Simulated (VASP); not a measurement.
# CoW3 (P4mm) in VASP: further runs, part 2 of 2

VASP 6.6.1. The steps go on from the part before.

### 3 Single point, PBEsol (all Co atoms moved +0.375 Å, as atom 1 along Cartesian [0 0 1])

Contents of INCAR:

```
ALGO = Fast
EDIFF = 1E-6
ENCUT = 520
GGA = PS
ISIF = 2
ISMEAR = 0
LASPH = T
LCHARG = F
LREAL = F
LWAVE = F
NBANDS = 34
NELM = 80
PREC = Accurate
SIGMA = 0.15
```

Contents of KPOINTS:

```
k-points
0
Gamma
  12 12 12
```

Contents of POSCAR:

```
CoW3
1.0
    3.8582449849      0.0000000000      0.0000000000
    0.0000000000      3.8582449849      0.0000000000
    0.0000000000      0.0000000000      3.8582449849
Co W
1 3
Direct
    0.0000000000      0.0000000000      0.0971944502
    0.0000000000      0.5000000000      0.5000000000
    0.5000000000      0.0000000000      0.5000000000
    0.5000000000      0.5000000000      0.0000000000
```

Potentials or basis: VASP PAW PBE potentials, release 64 (Co, W_sv).

Command:

```sh
> cat potpaw_PBE.64/Co/POTCAR potpaw_PBE.64/W_sv/POTCAR > POTCAR
> mpirun -np 1 vasp_std > vasp.out
```

It took 8.1 min on 1 thread of Intel Xeon Platinum 8259CL at 2.50GHz (Skylake/Cascade Lake), shared host; peak memory 0.41 GiB.

It converged, with:

```yaml
Free_energy: -47.6596 eV
Pressure: 7.2 GPa
Largest_force: 2.457 eV/Å
Band_gap_on_the_k_mesh: zero (an odd number of electrons rules out a gap without spin polarisation)
```

Forces on the atoms (eV/Å):
```
Co   0.000  0.000 -2.457
W    0.000  0.000  1.493
W    0.000  0.000  1.493
W    0.000  0.000 -0.530
```

Stress tensor (GPa, compression positive):
```
9.20 0.00 0.00
0.00 9.20 0.00
0.00 0.00 3.19
```

Levels at points of the mesh, in eV from the Fermi level:
```
           k point  band 23  band 24  band 25  band 26  band 27  band 28
(0.00, 0.00, 0.00)    -0.02     0.14     2.68     2.69     2.69     3.35
(0.50, 0.00, 0.00)    -1.01    -0.24     0.29     0.46     0.65     0.92
(0.00, 0.00, 0.50)    -1.67    -0.03    -0.03     0.43     0.49     1.00
(0.50, 0.50, 0.00)    -1.54    -1.54    -1.38     0.10     0.10     1.12
(0.00, 0.50, 0.50)    -1.82    -1.56    -0.75     0.40     0.75     1.02
(0.50, 0.50, 0.50)    -0.78    -0.78     0.56     0.56     0.59     1.26
```

Caveat: the cell differs from its parent crystal (all Co atoms moved +0.375 Å, as atom 1 along Cartesian [0 0 1]); the stress differs along the axes, from 3 to 9 GPa; the PAW data sets were made with another functional, which shifts forces and pressure a little; spin-orbit coupling is left out, which moves the levels of the heavy elements; the run has no spin polarisation.

### 4 Single point, PBEsol (all Co atoms moved -0.250 Å, as atom 1 along Cartesian [0 0 1])

Contents of INCAR:

```
SYSTEM = CoW3
PREC = Accurate
ENCUT = 520
EDIFF = 1E-6
ISMEAR = 0
SIGMA = 0.15
LREAL = .False.
LASPH = .True.
NELM = 80
ALGO = Fast
ISIF = 2
LWAVE = .False.
LCHARG = .True.
GGA = PS
LELF = .True.
LVHAR = .True.
NBANDS = 34
```

Contents of KPOINTS:

```
regular mesh
0
Gamma
  12 12 12
  0 0 0
```

Changes to POSCAR since step 3:

```diff
@@ -8,3 +8,3 @@
 Direct
-    0.0000000000      0.0000000000      0.0971944502
+    0.0000000000      0.0000000000     -0.0647963001
     0.0000000000      0.5000000000      0.5000000000
```

Command:

```sh
> cat potpaw_PBE.64/Co/POTCAR potpaw_PBE.64/W_sv/POTCAR > POTCAR
> mpirun -np 1 vasp_std > vasp.out
```

Wall time 8.4 min (1 thread of Intel Xeon Platinum 8259CL at 2.50GHz (Skylake/Cascade Lake), shared host); peak memory 0.41 GiB.

The run converged. Its results:

```yaml
Free_energy: -47.9252 eV
Pressure: 3.6 GPa
Largest_force: 1.771 eV/Å
Band_gap_on_the_k_mesh: zero (an odd number of electrons rules out a gap without spin polarisation)
```

Forces in eV/Å, atoms in the order of the input:
```
Co   0.000  0.000  1.771
W    0.000  0.000 -1.079
W    0.000  0.000 -1.079
W    0.000  0.000  0.387
```

Stress tensor (GPa, compression positive):
```
4.40 0.00 0.00
0.00 4.40 0.00
0.00 0.00 1.92
```

Levels at points of the mesh, in eV from the Fermi level:
```csv
k point,band 23,band 24,band 25,band 26,band 27,band 28
"(0.00, 0.00, 0.00)",0.22,0.30,2.85,2.85,2.87,3.30
"(0.50, 0.00, 0.00)",-1.02,-0.08,0.28,0.36,0.67,0.97
"(0.00, 0.00, 0.50)",-1.40,0.13,0.13,0.38,0.70,0.78
"(0.50, 0.50, 0.00)",-1.72,-1.72,-1.15,0.33,0.33,1.13
"(0.00, 0.50, 0.50)",-1.80,-1.70,-0.84,0.51,0.67,1.03
"(0.50, 0.50, 0.50)",-0.85,-0.85,0.55,0.55,0.57,1.27
```

Caveat: the cell differs from its parent crystal (all Co atoms moved -0.250 Å, as atom 1 along Cartesian [0 0 1]); the cell stands under pressure; the PAW data sets were made with another functional, which shifts forces and pressure a little; spin-orbit coupling is left out, which moves the levels of the heavy elements; the run has no spin polarisation.

### 5 Single point, PBEsol (all Co atoms moved +0.125 Å, as atom 1 along Cartesian [0 0 1])

Contents of INCAR:

```
PREC     = Accurate       # precision mode
ENCUT    = 520            # plane-wave cutoff, eV
EDIFF    = 1E-7           # SCF threshold, eV
ISMEAR   = 0              # smearing method
SIGMA    = 0.15           # smearing width, eV
LREAL    = False          # projectors in reciprocal space
LASPH    = True           # aspherical terms in the spheres
NELM     = 80             # most SCF steps
ALGO     = Fast           # electronic algorithm
ISIF     = 2              # what is computed and relaxed
LWAVE    = False          # write WAVECAR
LCHARG   = True           # write CHGCAR
GGA      = PS             # functional
LELF     = True           # ELF
LVHAR    = True         
NBANDS   = 34             # bands
```

Contents of KPOINTS:

```
Automatic mesh
0
Gamma
  12 12 12
```

Changes to POSCAR since step 4:

```diff
@@ -8,3 +8,3 @@
 Direct
-    0.0000000000      0.0000000000     -0.0647963001
+    0.0000000000      0.0000000000      0.0323981501
     0.0000000000      0.5000000000      0.5000000000
```

Command:

```sh
> cat potpaw_PBE.64/Co/POTCAR potpaw_PBE.64/W_sv/POTCAR > POTCAR
> mpirun -np 1 vasp_std > vasp.out
```

Wall time 8.9 min (1 thread of Intel Xeon Platinum 8259CL at 2.50GHz (Skylake/Cascade Lake), shared host); peak memory 0.41 GiB.

It converged, with:

| Item | Value |
| --- | --- |
| Free energy | -48.0960 eV |
| Pressure | 1.4 GPa |
| Largest force | 0.941 eV/Å |
| Band gap on the k mesh | zero (an odd number of electrons rules out a gap without spin polarisation) |

Forces in eV/Å, atoms in the order of the input:
```
Co   0.000  0.000 -0.941
W    0.000  0.000  0.570
W    0.000  0.000  0.570
W    0.000  0.000 -0.199
```

Stress tensor (GPa, compression positive):
```
1.56 0.00 0.00
0.00 1.56 0.00
0.00 0.00 0.95
```

Levels at points of the mesh, in eV from the Fermi level:
```
           k point  band 22  band 23  band 24  band 25  band 26  band 27  band 28  band 29
(0.00, 0.00, 0.00)    -1.08     0.37     0.39     2.96     2.96     2.97     3.22     3.22
(0.50, 0.00, 0.00)    -1.97    -1.05     0.02     0.26     0.28     0.67     1.00     1.84
(0.00, 0.00, 0.50)    -1.91    -1.17     0.17     0.23     0.23     0.69     0.92     1.90
(0.50, 0.50, 0.00)    -1.90    -1.90    -1.82    -1.02     0.51     0.51     1.08     1.08
(0.00, 0.50, 0.50)    -1.99    -1.88    -1.81    -0.94     0.57     0.61     1.02     1.04
(0.50, 0.50, 0.50)    -0.86    -0.86    -0.86     0.54     0.54     0.54     1.28     2.55
```

Caveat: the cell differs from its parent crystal (all Co atoms moved +0.125 Å, as atom 1 along Cartesian [0 0 1]); the PAW data sets were made with another functional, which shifts forces and pressure a little; spin-orbit coupling is left out, which moves the levels of the heavy elements; the run has no spin polarisation.

### 6 Overview

| cell | further INCAR settings | gap on the mesh (eV) | pressure (GPa) | largest force (eV/Å) |
| --- | --- | --- | --- | --- |
| as given, atomic positions A | ALGO = Fast; EDIFF = 1e-06; NBANDS = 34 | none | 12.2 | 3.23 |
| as given, atomic positions B | ALGO = Fast; EDIFF = 1e-06; NBANDS = 34 | none | 7.2 | 2.46 |
| as given, atomic positions C | ALGO = Fast; EDIFF = 1e-06; NBANDS = 34 | none | 3.6 | 1.77 |
| as given, atomic positions D | ALGO = Fast; EDIFF = 1e-07; NBANDS = 34 | none | 1.4 | 0.94 |

Alike in all rows: task single point; level PBEsol; potentials or basis VASP PAW PBE potentials, release 64 (Co, W_sv); no spin polarisation; k mesh 12 × 12 × 12; cutoff (eV) 520; smearing gaussian 0.15 eV.

Caveats: the PAW data sets were made with another functional, which shifts forces and pressure a little; spin-orbit coupling is left out, which moves the levels of the heavy elements; the run has no spin polarisation; the stress differs along the axes, from 5 to 16 GPa (at least some runs); the stress differs along the axes, from 3 to 9 GPa (at least some runs); the cell stands under pressure (at least some runs).

Total energies depend on the potentials used, so only differences within one code and one set of settings carry meaning.
